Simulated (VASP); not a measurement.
Write the native input for VASP 6.6.1 that does the following.

```yaml
Task: relaxation of cell and atoms
Functional: PBE
Potentials_or_basis: VASP PAW PBE potentials, release 64 (Ti_sv, Te, As)
Cutoff: 500 eV
k_mesh: 8 × 8 × 8
Occupations: gaussian, width 0.1 eV
Spin: no spin polarisation
Dipole_correction: no
Further_INCAR_settings: ALGO = Normal; EDIFF = 1e-07; IBRION = 2; EDIFFG = -0.01; NSW = 100; ISIF = 3
```

The structure of TiTeAs3 lies in POSCAR:

```
TiTeAs3
1.0
    4.9386214458      0.0000000000      0.0000000000
    0.0000000000      4.9386214458      0.0000000000
    0.0000000000      0.0000000000      4.9386214458
Ti Te As
1 1 3
Direct
    0.0000000000      0.0000000000      0.0000000000
    0.5000000000      0.5000000000      0.5000000000
    0.5000000000      0.0000000000      0.0000000000
    0.0000000000      0.5000000000      0.0000000000
    0.0000000000      0.0000000000      0.5000000000
```

The cell was generated, and may not be a known phase.

These files were run (other wordings do the same):

INCAR

```
PREC = Accurate ; ENCUT = 500
EDIFF = 1E-7 ; ISMEAR = 0
SIGMA = 0.1 ; LREAL = F
LASPH = T ; NELM = 120
ALGO = Normal ; ISIF = 3
LWAVE = F ; LCHARG = F
GGA = PE ; IBRION = 2
NSW = 100 ; EDIFFG = -0.01
GGA_COMPAT = F ; NELMIN = 4
```

KPOINTS

```
Automatic mesh
0
Gamma
  8 8 8
```

Potentials or basis: VASP PAW PBE potentials, release 64 (Ti_sv, Te, As).

Run with:

```bash
$ cat potpaw_PBE.64/Ti_sv/POTCAR potpaw_PBE.64/Te/POTCAR potpaw_PBE.64/As/POTCAR > POTCAR
$ mpirun -np 1 vasp_std > vasp.out
```

Results of the run:

```json
{
 "Relaxed volume": "23.97 Å³/atom",
 "Relaxed cell": "a = 4.931 Å, b = 4.931 Å, c = 4.931 Å, α = 90.00°, β = 90.00°, γ = 90.00°",
 "Space group after relaxing (to 0.1 Å)": "Pm-3m (No. 221)",
 "Energy gained by relaxing": "0.1 meV/atom",
 "Ionic steps": "3",
 "Pressure after relaxing": "0.0 GPa",
 "Band gap on the k mesh": "zero (an odd number of electrons rules out a gap without spin polarisation)"
}
```

Caveat: spin-orbit coupling is left out, which moves the levels of the heavy elements; an odd number of electrons without spin polarisation forces a metal; a magnetic or distorted state may lie lower.

Wall time 2.6 min on 1 thread of Intel Xeon 8481C, on a shared host, peak memory 0.28 GiB.
